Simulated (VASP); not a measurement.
# CoSiGe3 (P6/mmm) in VASP: notebook, part 2 of 2

VASP 6.6.1.

**5. Single point, PBE, collinear spin, ferromagnetic start**

This run uses another cell than the first one, of 21.12 Å³/atom.

File INCAR:

```
PREC     = Accurate       # precision mode
ENCUT    = 520            # plane-wave cutoff, eV
EDIFF    = 1E-6           # SCF threshold, eV
ISMEAR   = 0              # smearing method
SIGMA    = 0.1            # smearing width, eV
LREAL    = F              # projectors in reciprocal space
LASPH    = T              # aspherical terms in the spheres
NELM     = 150            # most SCF steps
ALGO     = Normal         # electronic algorithm
ISIF     = 2              # what is computed and relaxed
LWAVE    = F              # write WAVECAR
LCHARG   = T              # write CHGCAR
ISPIN    = 2              # spin polarisation
MAGMOM   = 3 0 0 0 0      # initial moments
LORBIT   = 11             # projections on sites
LMAXMIX  = 4              # l up to which the mixer works
GGA      = PE             # functional
LELF     = T              # ELF
LVHAR    = T            
NBANDS   = 40             # bands
```

File KPOINTS:

```
Automatic mesh
0
Gamma
  6 6 2
```

File POSCAR:

```
CoSiGe3
1.0
    5.3465807687     -0.0000000040      0.0000000000
   -2.6732903809      4.6302747711      0.0000000000
    0.0000000000      0.0000000000      4.2649737624
Co Si Ge
1 1 3
Direct
    0.0000000000      0.0000000000      0.0000000000
    0.0000000000      0.0000000000      0.5000000000
    0.5000000000      0.0000000000      0.0000000000
    0.0000000000      0.5000000000      0.0000000000
    0.5000000000      0.5000000000      0.0000000000
```

The run is started by

```console
$ cat potpaw_PBE.64/Co/POTCAR potpaw_PBE.64/Si/POTCAR potpaw_PBE.64/Ge_d/POTCAR > POTCAR
$ mpirun -np 1 vasp_std > vasp.out
```

Wall time 4.2 min (1 thread of Intel Xeon 8259CL, shared host); peak memory 0.3 GiB.

The run converged. Its results:

```
Free energy                                           : -23.1454 eV
Pressure                                              : 0.0 GPa
Net moment                                            : 0.00 μB per cell
Valence electrons inside the program's atomic spheres : Co 8.46; Si 1.61; Ge 12.21
```

Levels at points of the mesh, in eV from the Fermi level:
Spin up:
| k point | band 25 | band 26 | band 27 | band 28 | band 29 | band 30 |
| --- | --- | --- | --- | --- | --- | --- |
| (0.00, 0.00, 0.00) | -1.77 | -0.89 | -0.51 | -0.51 | 1.77 | 2.02 |
| (0.50, 0.00, 0.00) | -0.87 | -0.34 | -0.06 | 0.29 | 0.38 | 2.00 |
| (0.00, 0.00, 0.50) | -2.64 | -1.71 | -0.46 | -0.46 | -0.18 | 0.91 |
| (0.50, 0.00, 0.50) | -0.82 | -0.82 | -0.74 | 0.54 | 1.02 | 1.36 |
Spin down:
```
           k point  band 23  band 24  band 25  band 26  band 27  band 28  band 29  band 30  band 31  band 32
(0.00, 0.00, 0.00)    -2.65    -1.77    -1.77    -0.89    -0.51    -0.51     1.77     2.02     2.54     2.54
(0.50, 0.00, 0.00)    -1.85    -1.37    -0.87    -0.34    -0.06     0.28     0.38     2.00     2.18     2.24
(0.00, 0.00, 0.50)    -3.16    -2.64    -2.64    -1.71    -0.46    -0.46    -0.18     0.91     0.91     1.63
(0.50, 0.00, 0.50)    -2.94    -2.05    -0.82    -0.82    -0.74     0.54     1.02     1.35     1.84     2.96
```

Caveat: the k points lie up to 0.74 Å⁻¹ apart.

**6. Relaxation of cell and atoms, PBE**

This run uses another cell than the first one, of 21.12 Å³/atom.

File INCAR:

```
SYSTEM = CoSiGe3
PREC = Accurate
ENCUT = 600
EDIFF = 1E-6
ISMEAR = 0
SIGMA = 0.1
LREAL = .FALSE.
LASPH = .TRUE.
NELM = 60
ALGO = Normal
ISIF = 3
LWAVE = .FALSE.
LCHARG = .FALSE.
GGA = PE
IBRION = 2
NSW = 90
EDIFFG = -0.04
```

File KPOINTS:

```
regular mesh
0
G
  6 6 4
  0 0 0
```

Edit POSCAR of step 5 so:

```diff
@@ -2,4 +2,4 @@
 1.0
-    5.3465807687     -0.0000000040      0.0000000000
-   -2.6732903809      4.6302747711      0.0000000000
+    5.3465807687      0.0000000000      0.0000000000
+   -2.6732903843      4.6302747691      0.0000000000
     0.0000000000      0.0000000000      4.2649737624
```

Potentials or basis: VASP PAW PBE potentials, release 64 (Co, Si, Ge_d).

The run is started by

```console
$ cat potpaw_PBE.64/Co/POTCAR potpaw_PBE.64/Si/POTCAR potpaw_PBE.64/Ge_d/POTCAR > POTCAR
$ mpirun -np 1 vasp_std > vasp.out
```

Run time: 5.4 min. Hardware: 1 thread of Intel Xeon 8259CL, shared host; peak memory 0.34 GiB.

Results (log left out):

| Item | Value |
| --- | --- |
| Free energy | -23.2774 eV |
| Relaxed volume | 21.14 Å³/atom |
| Relaxed cell | a = 5.332 Å, b = 5.332 Å, c = 4.292 Å, α = 90.00°, β = 90.00°, γ = 120.00° |
| Space group after relaxing (to 0.1 Å) | P6/mmm (No. 191) |
| Energy gained by relaxing | 0.5 meV/atom |
| Ionic steps | 2 |
| Pressure after relaxing | 0.0 GPa |
| Band gap on the k mesh | zero (an odd number of electrons rules out a gap without spin polarisation) |

Stress tensor (GPa, compression positive):
```
 0.01  0.00  0.00
 0.00  0.01  0.00
 0.00  0.00 -0.09
```

The path:
```csv
step,energy change (eV),largest force (eV/Å),pressure (GPa),volume (Å³)
1,0.0000,0.0000,0.05,105.58
2,-0.0025,0.0000,-0.03,105.68
```

Final structure:
```
Co Si Ge
1.0
     5.33237    0.00000    0.00000
    -2.66619    4.61797    0.00000
     0.00000    0.00000    4.29165
Co Si Ge
1 1 3
Direct
  0.00000 0.00000 0.00000
  0.00000 0.00000 0.50000
  0.50000 0.00000 0.00000
  0.00000 0.50000 0.00000
  0.50000 0.50000 0.00000
```

Levels at points of the mesh, in eV from the Fermi level:
| k point | band 26 | band 27 | band 28 | band 29 | band 30 | band 31 |
| --- | --- | --- | --- | --- | --- | --- |
| (0.00, 0.00, 0.00) | -0.85 | -0.47 | -0.47 | 1.71 | 1.95 | 2.45 |
| (0.50, 0.00, 0.00) | -0.32 | -0.11 | 0.30 | 0.37 | 1.96 | 2.19 |
| (0.00, 0.00, 0.50) | -1.71 | -0.41 | -0.41 | -0.17 | 0.94 | 0.94 |
| (0.50, 0.00, 0.50) | -0.78 | -0.72 | 0.55 | 1.05 | 1.39 | 1.86 |

Caveat: the k points lie up to 0.37 Å⁻¹ apart in the final cell, too coarse for converged energies and pressures of a metal; the run has no spin polarisation. Spin polarisation is off, so any magnetic state and its effect on volume and gap are missing.

**7. Single point, PBE**

This run uses another cell than the first one, of 21.07 Å³/atom.

File INCAR:

```
PREC     = Accurate       # precision mode
ENCUT    = 520            # plane-wave cutoff, eV
EDIFF    = 1E-6           # SCF threshold, eV
ISMEAR   = 0              # smearing method
SIGMA    = 0.1            # smearing width, eV
LREAL    = F              # projectors in reciprocal space
LASPH    = T              # aspherical terms in the spheres
NELM     = 80             # most SCF steps
ALGO     = Normal         # electronic algorithm
ISIF     = 2              # what is computed and relaxed
LWAVE    = F              # write WAVECAR
LCHARG   = T              # write CHGCAR
GGA      = PE             # functional
LELF     = T              # ELF
LVHAR    = T            
NBANDS   = 36             # bands
```

File KPOINTS:

```
regular mesh
0
Gamma
  12 12 10
```

Edit POSCAR of step 6 so:

```diff
@@ -2,5 +2,5 @@
 1.0
-    5.3465807687      0.0000000000      0.0000000000
-   -2.6732903843      4.6302747691      0.0000000000
-    0.0000000000      0.0000000000      4.2649737624
+    5.3317275627      0.0000000000      0.0000000000
+   -2.6658637814      4.6174115154      0.0000000000
+    0.0000000000      0.0000000000      4.2789851936
 Co Si Ge
```

The run is started by

```console
$ cat potpaw_PBE.64/Co/POTCAR potpaw_PBE.64/Si/POTCAR potpaw_PBE.64/Ge_d/POTCAR > POTCAR
$ mpirun -np 1 vasp_std > vasp.out
```

It took 9.2 min on 1 thread of Intel Xeon 8259CL, shared host; peak memory 0.49 GiB.

It converged, with:

```
Free energy            : -23.2806 eV
Pressure               : 0.1 GPa
Band gap on the k mesh : zero (an odd number of electrons rules out a gap without spin polarisation)
```

Stress tensor (GPa, compression positive):
```
0.09 0.00 0.00
0.00 0.09 0.00
0.00 0.00 0.17
```

Levels at points of the mesh, in eV from the Fermi level:
```tsv
k point	band 25	band 26	band 27	band 28	band 29	band 30	band 31	band 32
(0.00, 0.00, 0.00)	-1.76	-0.89	-0.48	-0.48	1.69	1.94	2.43	2.43
(0.50, 0.00, 0.00)	-0.86	-0.36	-0.14	0.27	0.35	1.94	2.16	2.20
(0.00, 0.00, 0.50)	-2.66	-1.74	-0.43	-0.43	-0.20	0.90	0.90	1.58
(0.50, 0.00, 0.50)	-0.81	-0.81	-0.76	0.53	1.01	1.36	1.82	2.98
```

Caveat: the run has no spin polarisation. Spin polarisation is off, so any magnetic state and its effect on volume and gap are missing.

**8. The runs side by side**

| task | cell | k mesh | cutoff (eV) | gap on the mesh (eV) | pressure (GPa) |
| --- | --- | --- | --- | --- | --- |
| single point | a = 5.334, b = 5.334, c = 4.288 Å, angles 90.0, 90.0, 120.0°, 5 atoms | 6 × 6 × 4 | 520 | none | 0.1 |
| relaxation of cell and atoms | relaxed from a = 5.347, b = 5.347, c = 4.265 Å, angles 90.0, 90.0, 120.0°, 5 atoms | 6 × 6 × 4 | 600 | none | 0.0 |
| single point | a = 5.332, b = 5.332, c = 4.279 Å, angles 90.0, 90.0, 120.0°, 5 atoms | 12 × 12 × 10 | 520 | none | 0.1 |

Alike in all rows: level PBE; potentials or basis VASP PAW PBE potentials, release 64 (Co, Si, Ge_d); no spin polarisation; smearing gaussian 0.1 eV.

Caveats: some runs use coarse meshes; the run has no spin polarisation.

Absolute energies hang on the potentials; compare differences alone.
